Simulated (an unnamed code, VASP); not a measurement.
## Two plane-wave programs on Pt

Contents of INCAR:

```
  PREC = Accurate
  ENCUT = 600
  EDIFF = 1E-6
  ISMEAR = 0
  SIGMA = 0.1
  LREAL = False
  LASPH = True
  NELM = 100
  ALGO = Fast
  ISIF = 3
  LWAVE = False
  LCHARG = False
  GGA = PE
  IBRION = 2
  NSW = 90
  EDIFFG = -0.04
```

KPOINTS

```
regular mesh
0
Gamma
  6 6 6
```

Contents of POSCAR:

```
Pt
1.0
    0.0000000000      2.7545432600      2.7545432600
    2.7545432600      0.0000000000      2.7545432600
    2.7545432600      2.7545432600      0.0000000000
Pt
3
Direct
    0.7500000000      0.7500000000      0.7500000000
    0.0000000000      0.0000000000      0.0000000000
    0.2500000000      0.2500000000      0.2500000000
```

Input for the unnamed code:

```yaml
crystal:
  lattice:
    - [0.0, 2.75454326, 2.75454326]
    - [2.75454326, 0.0, 2.75454326]
    - [2.75454326, 2.75454326, 0.0]
  atoms:
    - { symbol: Pt, position: [0.75, 0.75, 0.75] }
    - { symbol: Pt, position: [0.0, 0.0, 0.0] }
    - { symbol: Pt, position: [0.25, 0.25, 0.25] }
basis:
  ecutwfc: 420
kpoints:
  mp_grid: { grid: [6, 6, 6] }
hamiltonian:
  xc: pbe
scf:
  occupations: { method: gaussian, width: 0.1 }
  lower_state_search: "off"
output:
  forces: true
  stress: true
  eigenvalues: true
relax:
  adjacent_minimum: "off"
  f_tol: 0.04
  max_steps: 70
  cell: { stress_tol: 0.4 }
```

Alike in both runs: task relaxation of cell and atoms; functional PBE; k mesh 6 × 6 × 6; occupations gaussian, width 0.1 eV; no spin polarisation.

|  | VASP | unnamed code |
| --- | --- | --- |
| version | VASP 6.6.1 | unnamed code |
| potentials or method | VASP PAW PBE potentials, release 64 (Pt), cutoff 600 eV | scalar-relativistic, plane waves, PAW |
| valence electrons in the cell | 30 | 54 |

VASP gave:

| Property | Result |
| --- | --- |
| gap on the k mesh at the Fermi level, each at its own relaxed structure (eV) | none |
| relaxed volume (Å³/atom) | 18.59 |
| relaxed cell length with the largest relative difference (Å) | 4.288 |

Question: What did the unnamed code give for the same quantities?

Answer: gap on the k mesh at the Fermi level, each at its own relaxed structure (eV): none; relaxed volume (Å³/atom): 18.64; relaxed cell length with the largest relative difference (Å): 4.292.

A gap of «none» marks a metal or a gap that the smearing closes. VASP's potentials hold 30 valence electrons a cell and the unnamed code's 54, so a difference there can come from the potentials and not from the codes.

Neither program's run includes spin-orbit coupling. Noted on VASP's run: the volume moved by over 15 %.

Cost of the runs:

- unnamed code: 20 s of wall time on 1 thread of an Arm Neoverse N1, started by `dft run input.yaml --threads 1 --pin off --max-ram 2560MiB --backend cpu --events-out ev --progress --plain --runs-dir out`.

Each time is that of a single run on a host shared with other jobs, which can slow it. The unnamed code's time covers its whole relaxation, of 8 steps. The unnamed code was a development build.
